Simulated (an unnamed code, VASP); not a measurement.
S in VASP and in the unnamed code

```
S
1.0
     0.00000    2.04421    1.89463
     2.04421    0.00000    1.89463
     2.04421    2.04421    0.00000
S
1
Direct
  0.00000 0.00000 0.00000
```

Change from the starting cell: strain +0.025 along x and y, -0.050 along z, atoms carried along.

Alike in both runs: task single point; functional PBEsol; k mesh 20 × 20 × 20; occupations gaussian, width 0.15 eV; no spin polarisation.

|  | VASP | unnamed code |
| --- | --- | --- |
| version | VASP 6.6.1 | unnamed code |
| potentials or method | VASP PAW PBE potentials, release 64 (S) | scalar-relativistic, plane waves, PAW |
| plane-wave cutoff (eV) | 520 | 420 |
| valence electrons in the cell | 6 | 6 |

```csv
,VASP,unnamed code,unnamed code less VASP
gap on the k mesh at the Fermi level (eV),none,none,-
pressure (GPa),-5.0,-5.0,-0.04
"traceless stress, the component that is largest in VASP (GPa)",-3.71,-3.72,-0.017
```

VASP's potentials were made for PBE, not for PBEsol. A gap of «none» marks a metal or a gap that the smearing closes. The functional is the same, so the differences come from potentials, cutoffs and numerics.
